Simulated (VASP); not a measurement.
# Ti14GeN16 (a cell with a defect) in VASP: single point with PBE

Aim: the single point of Ti14GeN16 (a cell with a defect) with PBE.

All numbers are computed with VASP 6.6.1; they aren't measurements. Logs are shortened: lines on timing, memory, paths and dates and some standing lists are left out, and cuts for length are marked.

## Step 1: The cell of the first run

The cell holds a defect, 31 atoms: a = 7.355 Å, b = 7.355 Å, c = 7.355 Å, α = 109.47°, β = 109.47°, γ = 109.47°.

## Step 2: Single point, PBE

Contents of INCAR:

```
ALGO = Normal
EDIFF = 1E-6
ENCUT = 520
GGA = PE
GGA_COMPAT = F
ISIF = 2
ISMEAR = 1
LASPH = T
LCHARG = F
LREAL = Auto
LWAVE = F
NBANDS = 152
NELM = 120
PREC = Accurate
SIGMA = 0.1
```

Contents of KPOINTS:

```
k-points
0
Gamma
  2 2 2
```

Contents of POSCAR:

```
Ti14GeN16
1.0
   -4.2465873400      4.2465873400      4.2465873400
    4.2465873400     -4.2465873400      4.2465873400
    4.2465873400      4.2465873400     -4.2465873400
Ge Ti N
1 14 16
Direct
    0.0195447400      0.0381925400      0.0191824100
   -0.0090537900      0.2540445900      0.7408034500
    0.0090826300      0.4923588400      0.4837482300
    0.0041197900      0.7445643600      0.2495506300
    0.2464167500     -0.0060692700      0.7482114200
    0.2646863100      0.2547256100      0.5134061400
    0.2490934900      0.7438468000      0.0034774600
    0.4887636900     -0.0233288100      0.4883041400
    0.5137318100      0.2542096600      0.2636863400
    0.4841713700      0.4924798700      0.0087890400
    0.4955679100      0.7444935000      0.7409118800
    0.7482629600     -0.0061842400      0.2457922700
    0.7419530500      0.2548196200     -0.0094927100
    0.7627615800      0.5248426700      0.7625479200
    0.7408563300      0.7439720800      0.4951914100
    0.0007244000      0.0005874700      0.5002777900
   -0.0110384500      0.2425772400      0.2540659600
   -0.0045755800      0.4990747000     -0.0049501800
    0.0042926800      0.7546372200      0.7508191800
    0.2498753500     -0.0042788500      0.2494812100
    0.2544969500      0.2426380900     -0.0113721200
    0.2494049300      0.4978971400      0.7489845200
    0.2505633500      0.7550152700      0.5049379800
    0.5007657400      0.0005736300      0.0003392600
    0.5019403900      0.2502649400      0.7487943000
    0.5045127200      0.4990920300      0.5041222300
    0.5052887800      0.7550039300      0.2501644800
    0.7467546600     -0.0042906300      0.7463239500
    0.7491951600      0.2501806300      0.5014752500
    0.7493964700      0.4979037700      0.2489719400
    0.7512793800      0.7547376400      0.0039139300
```

Potentials or basis: VASP PAW PBE potentials, release 64 (Ge_d, Ti_sv, N).

Command:

```sh
> cat potpaw_PBE.64/Ge_d/POTCAR potpaw_PBE.64/Ti_sv/POTCAR potpaw_PBE.64/N/POTCAR > POTCAR
> mpirun -np 1 vasp_std > vasp.out
```

OUTCAR:

```text
EDIFF = 1E-6
   ENCUT = 520
   GGA = PE
   ISIF = 2
   ISMEAR = 1
   LASPH = T
   LREAL = Auto
   NELM = 120
   PREC = Accurate

 ion  position               nearest neighbor table
   1  0.020  0.038  0.019-  17 2.01  21 2.01  20 2.15  28 2.15  31 2.28  19 2.28
   2  0.991  0.254  0.741-  29 2.03  22 2.10  18 2.10  16 2.14  28 2.16  21 2.22
   3  0.009  0.492  0.484-  17 1.96  23 2.06  30 2.13  22 2.13  29 2.21  19 2.27
   4  0.004  0.745  0.250-  18 2.09  23 2.09  20 2.11  30 2.13  31 2.16  16 2.17   8 2.91
   5  0.246  0.994  0.748-  21 2.04  19 2.06  23 2.07  24 2.12  16 2.12  25 2.17
   6  0.265  0.255  0.513-  25 2.03  26 2.10  22 2.10  16 2.15  20 2.16  17 2.22
   7  0.249  0.744  0.003-  18 2.08  27 2.09  20 2.11  22 2.13  19 2.16  24 2.17   8 2.91
   8  0.489  0.977  0.488-  27 2.03  23 2.03  20 2.11  28 2.11  29 2.21  25 2.21   4 2.91  15 2.91
                            11 2.91   7 2.91
   9  0.514  0.254  0.264-  29 2.03  30 2.10  26 2.10  24 2.14  20 2.16  21 2.22
  10  0.484  0.492  0.009-  21 1.96  27 2.06  30 2.13  22 2.13  25 2.21  31 2.27
  11  0.496  0.744  0.741-  26 2.09  23 2.09  28 2.11  22 2.13  31 2.16  24 2.17   8 2.91
  12  0.748  0.994  0.246-  17 2.04  31 2.06  27 2.06  24 2.12  16 2.12  29 2.17
  13  0.742  0.255  0.991-  25 2.03  18 2.10  30 2.10  24 2.15  28 2.16  17 2.22
  14  0.763  0.525  0.763-  31 2.05  19 2.05  26 2.09  18 2.09  25 2.22  29 2.22
  15  0.741  0.744  0.495-  26 2.08  27 2.09  28 2.11  30 2.13  19 2.16  16 2.17   8 2.91
  16  0.001  0.001  0.500-  12 2.12   5 2.12   2 2.14   6 2.15   4 2.17  15 2.17
  17  0.989  0.243  0.254-   3 1.96   1 2.01  12 2.04  13 2.22   6 2.22
  18  0.995  0.499  0.995-   7 2.08   4 2.09  14 2.09  13 2.10   2 2.10
  19  0.004  0.755  0.751-  14 2.05   5 2.06   7 2.16  15 2.16   3 2.27   1 2.28
  20  0.250  0.996  0.249-   4 2.11   7 2.11   8 2.11   1 2.15   9 2.16   6 2.16
  21  0.254  0.243  0.989-  10 1.96   1 2.01   5 2.04   9 2.22   2 2.22
  22  0.249  0.498  0.749-   6 2.10   2 2.10   7 2.13  11 2.13  10 2.13   3 2.13
  23  0.251  0.755  0.505-   8 2.03   3 2.06   5 2.07   4 2.09  11 2.09
  24  0.501  0.001  0.000-  12 2.12   5 2.12   9 2.14  13 2.15  11 2.17   7 2.17
  25  0.502  0.250  0.749-   6 2.03  13 2.03   5 2.17  10 2.21   8 2.21  14 2.22
  26  0.505  0.499  0.504-  15 2.08  11 2.09  14 2.09   6 2.10   9 2.10
  27  0.505  0.755  0.250-   8 2.03  10 2.06  12 2.06  15 2.09   7 2.09
  28  0.747  0.996  0.746-  15 2.11  11 2.11   8 2.11   1 2.15   2 2.16  13 2.16
  29  0.749  0.250  0.501-   2 2.03   9 2.03  12 2.17   3 2.21   8 2.21  14 2.22
  30  0.749  0.498  0.249-   9 2.10  13 2.10   4 2.13  15 2.13  10 2.13   3 2.13
  31  0.751  0.755  0.004-  14 2.05  12 2.06  11 2.16   4 2.16  10 2.27   1 2.28

  LATTYP: Found a body centered cubic cell.
 ALAT       =     8.4931746800

  Lattice vectors:

 A1 = (  -4.2465873400,   4.2465873400,   4.2465873400)
 A2 = (   4.2465873400,  -4.2465873400,   4.2465873400)
 A3 = (   4.2465873400,   4.2465873400,  -4.2465873400)

Analysis of symmetry for initial positions (statically):
=====================================================================
 Subroutine PRICEL returns:
 Original cell was already a primitive cell.
[... 180 lines left out ...]
   IALGO  =     38    algorithm
   IMIX   =      4    mixing-type and parameters
     AMIX     =   0.40;   BMIX     =  1.00
     AMIX_MAG =   1.60;   BMIX_MAG =  1.00
  volume/ion in A,a.u.               =       9.88        66.68
  Fermi-wavevector in a.u.,A,eV,Ry     =   1.553991  2.936617 32.856552  2.414888
  Thomas-Fermi vector in A             =   2.658142
   LORBIT       =      0    0 simple, 1 ext, 2 COOP (PROOUT), +10 PAW based schemes
   GGA     = PE    functional components
   LHFCALC =     F    Hartree Fock is set to
   AEXX    =    0.0000 exact exchange contribution
   IVDW    =     0    specifies the selected vdW correction
   LEPSILON=     F    determine dielectric tensor
   LRPA    =     F    only Hartree local field effects (RPA)
 non-spin polarized calculation
 Methfessel and Paxton  Order N= 1 SIGMA  =   0.10
  energy-cutoff  :      520.00
  volume of cell :      306.32
 maximum number of plane-waves:      8272
 NGX is ok and might be reduce to    56
   NGX = 27   NGY = 27   NGZ = 27

 number of electron     262.0000002 magnetization

 Free energy of the ion-electron system (eV)
  ---------------------------------------------------
  ext. energy  EPLUGINS =         0.00000000
  ---------------------------------------------------
  free energy    TOTEN  =      -293.70945781 eV

  energy without entropy =     -293.71414992  energy(sigma->0) =     -293.71102185

 E-fermi :  10.3275     XC(G=0): -12.7038

 val. band max:       10.3204357491   @ k =   0.5000   0.5000   0.5000
 cond. band min:      10.4017206922   @ k =   0.5000  -0.0000   0.5000
 fundamental gap:      0.0812849431
 Fermi energy:        10.3274664901

 k-point     1 :       0.0000    0.0000    0.0000
  band No.  band energies     occupation
      1     -47.4204      2.00000
      2     -47.3827      2.00000
      3     -47.3613      2.00000
      4     -47.3399      2.00000
      5     -47.3383      2.00000
      6     -47.3371      2.00000
[... 1157 lines left out ...]
    142      11.6310     -0.00000
    143      11.7264     -0.00000
 [bands above 143 left out]

------------------------ aborting loop because EDIFF is reached ----------------------------------------

  FORCE on cell =-STRESS in cart. coord.  units (eV):
  Direction    XX          YY          ZZ          XY          YZ          ZX
  --------------------------------------------------------------------------------------
  -------------------------------------------------------------------------------------
  Total        1.8903253      3.2013146      1.8721712      0.0015452      0.0048120     -0.8187613
  in kB        9.8870549     16.7439827      9.7921029      0.0080821      0.0251683     -4.2824046
  external PRESSURE =      12.1410469 kB  Pullay stress =       0.0000000 kB

 VOLUME and BASIS-vectors are now :
 -----------------------------------------------------------------------------
  energy-cutoff  :      520.00
  volume of cell :      306.32
      direct lattice vectors                 reciprocal lattice vectors
    -4.246587340  4.246587340  4.246587340     0.000000000  0.117741603  0.117741603
     4.246587340 -4.246587340  4.246587340     0.117741603  0.000000000  0.117741603
     4.246587340  4.246587340 -4.246587340     0.117741603  0.117741603  0.000000000

 POSITION                                       TOTAL-FORCE (eV/Angst)
 -----------------------------------------------------------------------------------
      0.16065      0.00227      0.16373         0.240987     -0.000504      0.236708
      0.01657      6.27520      2.14108         0.276449     -0.006195      0.123563
      4.10655      0.00200      0.07514         0.801581     -0.000149     -0.094913
      4.20410     -2.08462      2.11961        -0.109925      0.389390     -0.262721
      6.35173      0.00296      2.08990        -0.032394     -0.003200      0.558956
      2.13793      2.22252      0.02550         0.120453     -0.003282      0.258976
[... 23 lines left out ...]
     -0.01070      2.12527      4.23949        -0.027299      0.000298     -0.028351
      0.03131      0.00194      6.37881        -0.274088      0.001469      0.312190
 -----------------------------------------------------------------------------------
    total drift:                                0.037693     -0.015702      0.027983

  FREE ENERGIE OF THE ION-ELECTRON SYSTEM (eV)
  ---------------------------------------------------
  free  energy   TOTEN  =      -293.7094578094 eV

  energy  without entropy=     -293.7141499183  energy(sigma->0) =     -293.71102185
```

Wall time 35 min (1 thread of AMD EPYC 7R13 (Zen 3), shared host); peak memory 0.53 GiB.

Results:

```yaml
Free_energy: -293.7095 eV
Pressure: 1.2 GPa
Largest_force: 1.406 eV/Å
Band_gap_on_the_k_mesh: zero (filled and empty bands touch)
```

Forces on the atoms (eV/Å):
```
Ge   0.241 -0.001  0.237
Ti   0.276 -0.006  0.124
Ti   0.802  0.000 -0.095
Ti  -0.110  0.389 -0.263
Ti  -0.032 -0.003  0.559
Ti   0.120 -0.003  0.259
Ti  -0.262  0.398 -0.090
Ti   0.528  0.002  0.530
Ti   0.275  0.009  0.116
Ti  -0.101  0.001  0.801
Ti  -0.112 -0.399 -0.263
Ti   0.559  0.003 -0.018
Ti   0.119 -0.005  0.251
Ti  -0.992 -0.002 -0.997
Ti  -0.264 -0.388 -0.090
N   -0.104  0.005 -0.109
N   -0.951  0.001  0.219
N   -0.005 -0.216  0.003
N    0.314  0.001 -0.277
N    0.245 -0.713  0.243
N    0.212  0.001 -0.955
N   -0.028  0.001 -0.030
N   -0.445  0.000 -0.175
N   -0.104 -0.003 -0.107
N    0.182  0.003 -0.125
N   -0.004  0.216  0.001
N   -0.174  0.000 -0.456
N    0.247  0.709  0.243
N   -0.131 -0.003  0.178
N   -0.027  0.000 -0.028
N   -0.274  0.001  0.312
```

Levels at points of the mesh, in eV from the Fermi level:
```csv
k point,band 129,band 130,band 131,band 132,band 133,band 134
"(0.00, 0.00, 0.00)",-0.35,-0.17,-0.08,0.34,0.99,1.06
"(0.50, 0.00, 0.00)",-0.37,-0.19,-0.07,0.19,0.29,0.35
"(0.00, 0.50, 0.00)",-0.34,-0.18,-0.09,0.15,0.24,0.30
"(0.00, 0.00, 0.50)",-0.37,-0.20,-0.07,0.19,0.29,0.35
"(0.50, 0.00, 0.50)",-0.31,-0.13,-0.01,0.07,0.09,0.23
"(0.50, 0.50, 0.00)",-0.37,-0.19,-0.07,0.19,0.29,0.35
"(0.00, 0.50, 0.50)",-0.37,-0.20,-0.07,0.19,0.29,0.35
"(0.50, 0.50, 0.50)",-1.00,-0.95,-0.58,-0.01,1.06,1.08
```

Caveat: the k points lie up to 0.52 Å⁻¹ apart.

The gap in the log of VASP goes by the Fermi energy; the results here count the filled bands.